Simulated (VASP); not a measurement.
Dy3Be2Se: single point with PBE

Crystal: Dy3Be2Se.

```
Dy Be Se
1.0
     5.05289    0.00000    0.00000
    -2.52645    4.37593    0.00000
     0.00000    0.00000    5.65821
Dy Be Se
3 2 1
Direct
  0.33333 0.66667 0.50000
  0.66667 0.33333 0.50000
  0.00000 0.00000 0.00000
  0.33333 0.66667 0.00000
  0.66667 0.33333 0.00000
  0.00000 0.00000 0.50000
```

```yaml
Program: VASP 6.6.1
Task: single point
Functional: PBE
Potentials_or_basis: VASP PAW PBE potentials, release 64 (Dy_3, Be, Se), 4f in core
Cutoff: 520 eV
k_mesh: 12 × 12 × 8
Occupations: gaussian, width 0.1 eV
Spin: no spin polarisation
Dipole_correction: no
k_mesh_for_the_DOS: 18 × 18 × 12
Mended: yes
Occupations_for_the_DOS: tetrahedron
Further_INCAR_settings: ALGO = Normal; EDIFF = 1e-06
```

```yaml
Valence_electrons_inside_the_program's_atomic_spheres: Dy 8.37, 7.98 (each value once); Be 0.85; Se 3.94
```

Levels at points of the mesh, in eV from the Fermi level:
```csv
k point,band 14,band 15,band 16,band 17,band 18,band 19,band 20,band 21,band 22
"(0.00, 0.00, 0.00)",-4.12,-1.57,-1.57,-0.24,-0.03,0.21,0.21,0.36,0.39
"(0.50, 0.00, 0.00)",-4.12,-3.65,-1.37,-1.32,-1.07,-0.51,0.08,0.91,1.12
"(0.00, 0.00, 0.50)",-4.19,-2.60,-2.19,-2.19,0.24,0.89,1.23,1.23,1.41
"(0.50, 0.00, 0.50)",-3.58,-3.29,-1.94,-1.52,-1.46,-0.16,0.14,0.76,1.10
```

It took 6.4 min on 1 thread of Intel(R) Xeon(R) 6975P-C (Granite Rapids), on a shared host, peak memory 0.79 GiB.

Caveat: spin-orbit coupling is left out, which moves the levels of the heavy elements; the 4f electrons are frozen in the core, so they carry no moment and show no levels; the run has no spin polarisation. Spin polarisation is off, so any magnetic state and its effect on volume and gap are missing.
